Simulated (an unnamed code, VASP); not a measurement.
Si2Br3: VASP beside the unnamed code

INCAR

```
SYSTEM = Si2Br3
PREC     = Accurate       ! precision mode
ENCUT    = 600            ! plane-wave cutoff, eV
EDIFF    = 1E-7           ! SCF threshold, eV
ISMEAR   = 0              ! smearing method
SIGMA    = 0.1            ! smearing width, eV
LREAL    = .False.        ! projectors in reciprocal space
LASPH    = .True.         ! aspherical terms in the spheres
NELM     = 100            ! most SCF steps
ALGO     = Normal         ! electronic algorithm
ISIF     = 3              ! what is computed and relaxed
LWAVE    = .False.        ! write WAVECAR
LCHARG   = .False.        ! write CHGCAR
GGA      = PE             ! functional
IBRION   = 2              ! ionic algorithm
NSW      = 90             ! ionic steps
EDIFFG   = -0.04          ! ionic threshold
```

Contents of KPOINTS:

```
regular mesh
0
Gamma
  6 6 2
  0 0 0
```

POSCAR

```
Si2Br3
1.0
    4.5267759300      0.0000000000      0.0000000000
   -2.2633879600      3.9203029500      0.0000000000
    0.0000000000      0.0000000000      8.0397143700
Si Br
2 3
Direct
    0.3333333300      0.6666666700      0.4326587900
    0.6666666700      0.3333333300      0.5673412100
    0.5000000000      0.0000000000      0.0000000000
    0.0000000000      0.5000000000      0.0000000000
    0.5000000000      0.5000000000      0.0000000000
```

Input for the unnamed code:

```yaml
crystal:
  lattice:
    - [4.52677593, 0.0, 0.0]
    - [-2.26338796, 3.92030295, 0.0]
    - [0.0, 0.0, 8.03971437]
  atoms:
    - { symbol: Si, position: [0.33333333, 0.66666667, 0.43265879] }
    - { symbol: Si, position: [0.66666667, 0.33333333, 0.56734121] }
    - { symbol: Br, position: [0.5, 0.0, 0.0] }
    - { symbol: Br, position: [0.0, 0.5, 0.0] }
    - { symbol: Br, position: [0.5, 0.5, 0.0] }
basis:
  ecutwfc: 420
kpoints:
  mp_grid: { grid: [6, 6, 2] }
hamiltonian:
  xc: pbe
scf:
  occupations: { method: gaussian, width: 0.1 }
  lower_state_search: "off"
output:
  forces: true
  stress: true
  eigenvalues: true
relax:
  adjacent_minimum: "off"
  f_tol: 0.04
  max_steps: 70
  cell: { stress_tol: 0.4 }
```

Alike in both runs: task relaxation of cell and atoms; functional PBE; k mesh 6 × 6 × 2; occupations gaussian, width 0.1 eV; no spin polarisation.

|  | VASP | unnamed code |
| --- | --- | --- |
| version | VASP 6.6.1 | unnamed code |
| potentials or method | VASP PAW PBE potentials, release 64 (Si, Br) | scalar-relativistic, plane waves, PAW |
| plane-wave cutoff (eV) | 600 | 420 |
| valence electrons in the cell | 29 | 29 |

VASP gave:

```
gap on the k mesh at the Fermi level, each at its own relaxed structure (eV)  : none
relaxed volume (Å³/atom)                                                      : 34.95
relaxed length of the cell vector where the two differ most in proportion (Å) : 7.316
```

Q: Which values does the unnamed code return?

A: gap on the k mesh at the Fermi level, each at its own relaxed structure (eV): none; relaxed volume (Å³/atom): 34.77; relaxed length of the cell vector where the two differ most in proportion (Å): 7.294.

A gap of «none» marks a metal or a gap that the smearing closes.

The k mesh is coarse, so the values compare programs but aren't converged. Noted on VASP's run: the volume moved by over 15 %.

Run times:

|  | VASP | unnamed code |
| --- | --- | --- |
| wall time | not given | 182 s |
| run on | 1 core | 1 thread |
| processor | Intel Xeon Platinum 8488C (Sapphire Rapids) | Intel Xeon at 2.5 GHz (Skylake/Cascade Lake) |
| launch command | `mpirun -np 1 vasp_std > vasp.out` | `dft run input.yaml --threads 1 --pin off --max-ram 2560MiB --backend cpu --events-out ev --progress --plain --runs-dir out` |

Each time is that of a single run on a host shared with other jobs, which can slow it. The unnamed code's time covers its whole relaxation, of 32 steps. The unnamed code was a development build.
